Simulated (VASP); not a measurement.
# Ga4AsP3 (Amm2) in VASP: single point with r2SCAN

Aim: the single point of Ga4AsP3 with r2SCAN.

Program: VASP 6.6.1. These are calculated values, not measurements. Logs are shortened: lines on timing, memory, paths and dates and some standing lists are left out, and cuts for length are marked.

### 1 The cell of the first run

It takes space group Amm2 (No. 38, orthorhombic). Conventional cell: a = 3.894 Å, b = 7.785 Å, c = 11.003 Å, α = 90.00°, β = 90.00°, γ = 90.00°. P (site symmetry mm2) has 4 Ga at 2.37 to 2.38 Å within 3.1 Å. Within 3.1 Å of P (site symmetry m) lie 4 Ga at 2.36 to 2.38 Å. As (site symmetry mm2) has 4 Ga at 2.41 to 2.43 Å within 3.2 Å. Ga (site symmetry mm2) has 4 P at 2.38 Å within 3.1 Å. Ga (site symmetry m) has 3 P at 2.37 Å and 1 As at 2.43 Å within 3.1 Å. Within 3.1 Å of Ga (site symmetry mm2) lie 2 P at 2.36 Å and 2 As at 2.41 Å.

### 2 Single point, r2SCAN

The input, POSCAR:

```
Ga4AsP3
1.0
    3.8937926565      0.0000000000      0.0000000000
    0.0000000000      3.8926836526      5.5015904658
    0.0000000000     -3.8926836526      5.5015904658
P As Ga
3 1 4
Direct
    0.0000000000     -0.0000061778     -0.0000061778
    0.5000000000     -0.0001772839      0.5000994669
    0.5000000000      0.5000994669     -0.0001772839
    0.0000000000      0.5001404135      0.5001404135
    0.5000000000      0.8753388216      0.8753388216
    0.0000000000      0.8818802079      0.3723448040
    0.0000000000      0.3723448040      0.8818802079
    0.5000000000      0.3703797478      0.3703797478
```

The input, INCAR.step1:

```
SYSTEM = Ga4AsP3
PREC     = Accurate       ! precision mode
ENCUT    = 520            ! plane-wave cutoff, eV
ISMEAR   = 0              ! smearing method
SIGMA    = 0.01           ! smearing width, eV
LREAL    = .False.        ! projectors in reciprocal space
LASPH    = .True.         ! aspherical terms in the spheres
NELM     = 80             ! most SCF steps
NBANDS   = 46             ! bands
GGA      = PE             ! functional
ALGO     = Normal         ! electronic algorithm
EDIFF    = 1E-4           ! SCF threshold, eV
LWAVE    = .True.         ! write WAVECAR
LCHARG   = .False.        ! write CHGCAR
```

The input, INCAR.step2:

```
SYSTEM = Ga4AsP3
PREC     = Accurate       ! precision mode
ENCUT    = 520            ! plane-wave cutoff, eV
EDIFF    = 1E-6           ! SCF threshold, eV
ISMEAR   = 0              ! smearing method
SIGMA    = 0.01           ! smearing width, eV
LREAL    = .False.        ! projectors in reciprocal space
LASPH    = .True.         ! aspherical terms in the spheres
NELM     = 80             ! most SCF steps
ALGO     = Normal         ! electronic algorithm
ISIF     = 2              ! what is computed and relaxed
LWAVE    = .False.        ! write WAVECAR
LCHARG   = .False.        ! write CHGCAR
METAGGA  = R2SCAN         ! meta-GGA
LMIXTAU  = .True.       
NBANDS   = 46             ! bands
ISTART   = 1
```

The input, KPOINTS:

```
regular mesh
0
Gamma
  6 4 4
  0 0 0
```

Potentials or basis: VASP PAW PBE potentials, release 64 (P, As, Ga_d).

Run with:

```
> cat potpaw_PBE.64/P/POTCAR potpaw_PBE.64/As/POTCAR potpaw_PBE.64/Ga_d/POTCAR > POTCAR
> cp INCAR.step1 INCAR
> mpirun -np 1 vasp_std > vasp.out
> cp INCAR.step2 INCAR
> mpirun -np 1 vasp_std > vasp.out
```

OUTCAR:

```text
SYSTEM = Ga4AsP3
   PREC = Accurate
   ENCUT = 520
   EDIFF = 1E-6
   ISMEAR = 0
   LREAL = .False.
   LASPH = .True.
   NELM = 80
   ISIF = 2
   METAGGA = R2SCAN
   ISTART = 1

 ion  position               nearest neighbor table
   1  0.000  1.000  1.000-   6 2.37   7 2.37   5 2.38   5 2.38
   2  0.500  1.000  0.500-   8 2.36   6 2.37   6 2.37   5 2.38
   3  0.500  0.500  1.000-   8 2.36   7 2.37   7 2.37   5 2.38
   4  0.000  0.500  0.500-   8 2.41   8 2.41   6 2.43   7 2.43
   5  0.500  0.875  0.875-   1 2.38   1 2.38   3 2.38   2 2.38
   6  0.000  0.882  0.372-   1 2.37   2 2.37   2 2.37   4 2.43
   7  0.000  0.372  0.882-   1 2.37   3 2.37   3 2.37   4 2.43
   8  0.500  0.370  0.370-   2 2.36   3 2.36   4 2.41   4 2.41

  LATTYP: Found a base centered orthorhombic cell.
 ALAT       =     7.7853673052
 B/A-ratio  =     1.4133155830
 C/A-ratio  =     0.5001424472

  Lattice vectors:

 A1 = (   0.0000000000,   3.8926836526,  -5.5015904658)
 A2 = (   0.0000000000,   3.8926836526,   5.5015904658)
 A3 = (   3.8937926565,   0.0000000000,   0.0000000000)

Analysis of symmetry for initial positions (statically):
=====================================================================
 Subroutine PRICEL returns:
 Original cell was already a primitive cell.

 Routine SETGRP: Setting up the symmetry group for a
 base centered orthorhombic supercell.

 Subroutine GETGRP returns: Found  4 space group operations
 (whereof  4 operations were pure point group operations)
 out of a pool of  8 trial point group operations.

The static configuration has the point symmetry C_2v.

Analysis of symmetry for dynamics (positions and initial velocities):
=====================================================================
 Subroutine PRICEL returns:
 Original cell was already a primitive cell.

 Routine SETGRP: Setting up the symmetry group for a
 base centered orthorhombic supercell.

 Subroutine GETGRP returns: Found  4 space group operations
 (whereof  4 operations were pure point group operations)
 out of a pool of  8 trial point group operations.

The dynamic configuration has the point symmetry C_2v.

 Subroutine INISYM returns: Found  4 space group operations
 (whereof  4 operations are pure point group operations),
 and found     1 'primitive' translations

----------------------------------------------------------------------------------------

                                     Primitive cell

  volume of cell :     166.7785

  direct lattice vectors                    reciprocal lattice vectors
     3.893792657  0.000000000  0.000000000     0.256819016  0.000000000  0.000000000
     0.000000000  3.892683653  5.501590466     0.000000000  0.128446091  0.090882810
     0.000000000 -3.892683653  5.501590466     0.000000000 -0.128446091  0.090882810

  length of vectors
     3.893792657  6.739472062  6.739472062     0.256819016  0.157347016  0.157347016

  position of ions in fractional coordinates (direct lattice)
     0.000000000  0.999993822  0.999993822
     0.500000000  0.999822716  0.500099467
     0.500000000  0.500099467  0.999822716
     0.000000000  0.500140413  0.500140413
     0.500000000  0.875338822  0.875338822
     0.000000000  0.881880208  0.372344804
     0.000000000  0.372344804  0.881880208
     0.500000000  0.370379748  0.370379748

  ion indices of the primitive-cell ions
   primitive index   ion index
                 1           1
                 2           2
                 3           3
                 4           4
                 5           5
                 6           6
                 7           7
                 8           8

----------------------------------------------------------------------------------------

 KPOINTS: regular mesh

Automatic generation of k-mesh.
 Grid dimensions read from file:
 generate k-points for:    6    4    4

 Generating k-lattice:

  Cartesian coordinates                     Fractional coordinates (reciprocal lattice)
     0.042803169  0.000000000  0.000000000     0.166666667  0.000000000  0.000000000
     0.000000000  0.032111523  0.022720702     0.000000000  0.250000000  0.000000000
     0.000000000 -0.032111523  0.022720702     0.000000000  0.000000000  0.250000000

  Length of vectors
     0.042803169  0.039336754  0.039336754

  Shift w.r.t. Gamma in fractional coordinates (k-lattice)
     0.000000000  0.000000000  0.000000000

 Subroutine IBZKPT returns following result:
 ===========================================

 Found     28 irreducible k-points:

 Following reciprocal coordinates:
            Coordinates               Weight
  0.000000  0.000000  0.000000      1.000000
  0.166667  0.000000  0.000000      2.000000
  0.333333  0.000000  0.000000      2.000000
  0.500000  0.000000  0.000000      1.000000
  0.000000  0.250000  0.000000      4.000000
  0.166667  0.250000  0.000000      8.000000
[... 16 lines left out ...]
  0.333333 -0.250000  0.250000      4.000000
  0.500000 -0.250000  0.250000      2.000000
 [... further k-points ...]
   k-points           NKPTS =     28   k-points in BZ     NKDIM =     28   number of bands    NBANDS=     46
   number of dos      NEDOS =    301   number of ions     NIONS =      8
   total plane-waves  NPLWV =  75000
   dimension x,y,z NGX =    30 NGY =   50 NGZ =   50
   dimension x,y,z NGXF=    60 NGYF=  100 NGZF=  100
   ions per type =               3   1   4
   NGX,Y,Z   is equivalent  to a cutoff of  12.81, 12.33, 12.33 a.u.
   NGXF,Y,Z  is equivalent  to a cutoff of  25.62, 24.67, 24.67 a.u.
 SYSTEM =  Ga4AsP3
   PREC   = accura    normal or accurate (medium, high low for compatibility)
   ISTART =      1    job   : 0-new  1-cont  2-samecut
   ICHARG =      0    charge: 1-file 2-atom 10-const
   ISPIN  =      1    spin polarized calculation?
   LNONCOLLINEAR =      F non collinear calculations
   LSORBIT =      F    spin-orbit coupling
   LASPH  =      T    aspherical Exc in radial PAW
   ENCUT  =  520.0 eV  38.22 Ry    6.18 a.u.   7.24 12.53 12.53*2*pi/ulx,y,z
   NELM   =     80;   NELMIN=  2; NELMDL=  0     # of ELM steps
   EDIFF  = 0.1E-05   stopping-criterion for ELM
   LREAL  =      F    real-space projection
   EDIFFG = 0.1E-04   stopping-criterion for IOM
   NSW    =      0    number of steps for IOM
   IBRION =     -1    ionic relax: 0-MD 1-quasi-New 2-CG
   NFREE  =      0    steps in history (QN), initial steepest desc. (CG)
   ISIF   =      2    stress and relaxation
   ISYM   =      2    0-nonsym 1-usesym 2-fastsym
   POTIM  = 0.5000    time-step for ionic-motion
   TEBEG  =    0.0;   TEEND  =   0.0 temperature during run
   PSTRESS=    0.0 pullay stress
   NELECT =      72.0000    total number of electrons
   NUPDOWN=      -1.0000    fix difference up-down
   EMIN   =  10.00;   EMAX   =-10.00  energy-range for DOS
   EFERMI =   0.00;   METHOD = LEGACY
   ISMEAR =     0;   SIGMA  =   0.01  broadening in eV -4-tet -1-fermi 0-gaus
   EFERMI_NEDOS =   21; number of points for ismear=-14 and -15
   IALGO  =     38    algorithm
   IMIX   =      4    mixing-type and parameters
     AMIX     =   0.40;   BMIX     =  1.00
     AMIX_MAG =   1.60;   BMIX_MAG =  1.00
  volume/ion in A,a.u.               =      20.85       140.68
  Fermi-wavevector in a.u.,A,eV,Ry     =   1.237292  2.338143 20.829049  1.530892
  Thomas-Fermi vector in A             =   2.371865
   LORBIT       =      0    0 simple, 1 ext, 2 COOP (PROOUT), +10 PAW based schemes
   METAGGA = R2SCAN    functional components
   LHFCALC =     F    Hartree Fock is set to
   AEXX    =    0.0000 exact exchange contribution
   IVDW    =     0    specifies the selected vdW correction
   LEPSILON=     F    determine dielectric tensor
   LRPA    =     F    only Hartree local field effects (RPA)
 non-spin polarized calculation
 Gauss-broadening in eV      SIGMA  =   0.01
  energy-cutoff  :      520.00
  volume of cell :      166.78
 maximum number of plane-waves:      4514
 NGX is ok and might be reduce to    30
   NGX = 15   NGY = 25   NGZ = 25

 number of electron      71.9999986 magnetization

 Free energy of the ion-electron system (eV)
  ---------------------------------------------------
  ext. energy  EPLUGINS =         0.00000000
  ---------------------------------------------------
  free energy    TOTEN  =       -91.37973718 eV

  energy without entropy =      -91.37973718  energy(sigma->0) =      -91.37973718

 E-fermi :   4.3472     XC(G=0): -10.4665

 val. band max:        4.3018136056   @ k =   0.0000   0.0000   0.0000
 cond. band min:       5.9757011181   @ k =   0.5000   0.5000   0.5000
 fundamental gap:      1.6738875125
 Fermi energy:         4.3471715665

 k-point     1 :       0.0000    0.0000    0.0000
  band No.  band energies     occupation
      1     -10.9657      2.00000
      2     -10.9292      2.00000
      3     -10.9057      2.00000
      4     -10.8653      2.00000
      5     -10.8384      2.00000
      6     -10.8220      2.00000
[... 38 lines left out ...]
     45       9.1819      0.00000
     46       9.2513      0.00000

 k-point     2 :       0.1667    0.0000    0.0000
  band No.  band energies     occupation
      1     -10.9605      2.00000
      2     -10.9305      2.00000
      3     -10.9098      2.00000
      4     -10.8689      2.00000
      5     -10.8315      2.00000
      6     -10.8210      2.00000
[... 38 lines left out ...]
     45       8.9363      0.00000
     46       9.4198      0.00000

 k-point     3 :       0.3333    0.0000    0.0000
  band No.  band energies     occupation
      1     -10.9575      2.00000
      2     -10.9353      2.00000
      3     -10.9147      2.00000
      4     -10.8796      2.00000
      5     -10.8220      2.00000
      6     -10.8212      2.00000
[... 38 lines left out ...]
     45      10.3732      0.00000
     46      10.5945      0.00000

 k-point     4 :       0.5000    0.0000    0.0000
  band No.  band energies     occupation
      1     -10.9607      2.00000
      2     -10.9388      2.00000
      3     -10.9126      2.00000
      4     -10.8892      2.00000
      5     -10.8208      2.00000
      6     -10.8205      2.00000
[... 920 lines left out ...]
     45      10.1817      0.00000
     46      10.2441      0.00000

 k-point    23 :       0.3333   -0.2500    0.2500
  band No.  band energies     occupation
      1     -10.9584      2.00000
      2     -10.9363      2.00000
      3     -10.9109      2.00000
      4     -10.8873      2.00000
      5     -10.8296      2.00000
      6     -10.8149      2.00000
[... 38 lines left out ...]
     45      10.5669      0.00000
     46      10.6113      0.00000

 k-point    24 :       0.5000   -0.2500    0.2500
  band No.  band energies     occupation
      1     -10.9647      2.00000
      2     -10.9416      2.00000
      3     -10.9160      2.00000
      4     -10.8940      2.00000
      5     -10.8273      2.00000
      6     -10.8113      2.00000
[... 38 lines left out ...]
     45      10.9404      0.00000
     46      10.9916      0.00000

 [... further k-points ...]

------------------------ aborting loop because EDIFF is reached ----------------------------------------

  FORCE on cell =-STRESS in cart. coord.  units (eV):
  Direction    XX          YY          ZZ          XY          YZ          ZX
  --------------------------------------------------------------------------------------
  -------------------------------------------------------------------------------------
  Total        0.0153635     -0.0237661     -0.0112187      0.0000000      0.0000000      0.0000000
  in kB        0.1475917     -0.2283122     -0.1077742      0.0000000      0.0000000      0.0000000
  external PRESSURE =      -0.0628315 kB  Pullay stress =       0.0000000 kB

 VOLUME and BASIS-vectors are now :
 -----------------------------------------------------------------------------
  energy-cutoff  :      520.00
  volume of cell :      166.78
      direct lattice vectors                 reciprocal lattice vectors
     3.893792657  0.000000000  0.000000000     0.256819016  0.000000000  0.000000000
     0.000000000  3.892683653  5.501590466     0.000000000  0.128446091  0.090882810
     0.000000000 -3.892683653  5.501590466     0.000000000 -0.128446091  0.090882810

 POSITION                                       TOTAL-FORCE (eV/Angst)
 -----------------------------------------------------------------------------------
      0.00000      0.00000     11.00311         0.000000     -0.000000     -0.001706
      1.94690      1.94526      8.25196         0.000000     -0.001179     -0.002386
      1.94690     -1.94526      8.25196         0.000000      0.001179     -0.002386
      0.00000      0.00000      5.50314         0.000000     -0.000000     -0.001828
      1.94690      0.00000      9.63151         0.000000     -0.000000     -0.000560
      0.00000      1.98346      6.90023         0.000000      0.003902      0.010578
      0.00000     -1.98346      6.90023         0.000000     -0.003902      0.010578
      1.94690      0.00000      4.07536         0.000000     -0.000000     -0.012290
 -----------------------------------------------------------------------------------
    total drift:                                0.000000      0.000002      0.018966

  FREE ENERGIE OF THE ION-ELECTRON SYSTEM (eV)
  ---------------------------------------------------
  free  energy   TOTEN  =       -91.3797371815 eV

  energy  without entropy=      -91.3797371815  energy(sigma->0) =      -91.37973718
```

Wall time 9.1 min (1 thread of Oxide Virtual Turin-like, shared host); peak memory 0.37 GiB.

Results:

```
Free energy            : -91.3797 eV
Pressure               : 0.0 GPa
Largest force          : 0.012 eV/Å
Band gap on the k mesh : 1.67 eV (least direct gap 1.70 eV)
```

Forces in eV/Å, atoms in the order of the input:
```
P    0.000  0.000 -0.002
P    0.000 -0.001 -0.002
P    0.000  0.001 -0.002
As   0.000  0.000 -0.002
Ga   0.000  0.000 -0.001
Ga   0.000  0.004  0.011
Ga   0.000 -0.004  0.011
Ga   0.000  0.000 -0.012
```

Caveat: the PAW data sets were made with another functional, which shifts forces and pressure a little. A k mesh can miss the band edges.
